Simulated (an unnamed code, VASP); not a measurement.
# One calculation of W, two programs

INCAR

```
SYSTEM = W
PREC = Accurate ; ENCUT = 520
EDIFF = 1E-6 ; ISMEAR = 1
SIGMA = 1.0 ; LREAL = .FALSE.
LASPH = .TRUE. ; NELM = 100
ALGO = Normal ; ISIF = 2
LWAVE = .FALSE. ; LCHARG = .TRUE.
GGA = CA ; LELF = .TRUE.
LVHAR = .TRUE. ; NBANDS = 13
```

Contents of KPOINTS:

```
Automatic mesh
0
G
  14 14 14
  0 0 0
```

Contents of POSCAR:

```
W
1.0
   -1.5676867250      1.5676867250      1.5676867250
    1.5676867250     -1.5676867250      1.5676867250
    1.5676867250      1.5676867250     -1.5676867250
W
1
Direct
    0.0000000000      0.0000000000      0.0000000000
```

Input for the unnamed code:

```yaml
crystal:
  lattice:
    - [-1.567686725, 1.567686725, 1.567686725]
    - [1.567686725, -1.567686725, 1.567686725]
    - [1.567686725, 1.567686725, -1.567686725]
  atoms:
    - { symbol: W, position: [0.0, 0.0, 0.0] }
hamiltonian:
  xc: lda
  pseudopotentials:
    kind: paw
    paw:
      W: "pseudopotentials/W.paw"
basis:
  ecutwfc: 420
  fft_grid_basis: typed
kpoints:
  mp_grid: { grid: [14, 14, 14], shift: [0, 0, 0] }
magnetization:
  spin_polarized: false
scf:
  occupations: { method: methfessel_paxton, width: 1.0 }
  lower_state_search: "off"
output:
  stress: true
  write_density: true
  write_potential: true
  elf: true
  volumetric_format: npy
```

Alike in both runs: task single point; functional LDA; k mesh 14 × 14 × 14; occupations methfessel-paxton of order 1, width 1 eV; no spin polarisation.

```csv
,VASP,unnamed code
version,VASP 6.6.1,unnamed code
potentials or method,"VASP PAW LDA potentials, release 64 (W_sv), cutoff 520 eV","plane waves (420 eV) with PAW, scalar-relativistic"
valence electrons in the cell,14,14
```

```tsv
	VASP	unnamed code	unnamed code less VASP
pressure (GPa)	1.4	-0.6	-1.97
```

LDA's correlation is that of Perdew and Zunger in VASP and of Perdew and Wang (1992) in the unnamed code.

Neither program's run includes spin-orbit coupling.

Cost of the runs:

|  | unnamed code | VASP |
| --- | --- | --- |
| wall time | 0.81 s | not given |
| run on | 2 threads | 1 core |
| processor | Arm Neoverse V2 | AMD EPYC 7R43 (Zen 3) |
| launch command | `dft run input.yaml --threads 2 --pin off --max-ram 5120MiB --backend cpu --events-out ev --progress --plain --runs-dir out` | `mpirun -np 1 vasp_std > vasp.out` |

Each time is that of a single run on a host shared with other jobs, which can slow it. A run may also have computed things that aren't shown. The unnamed code was a development build.
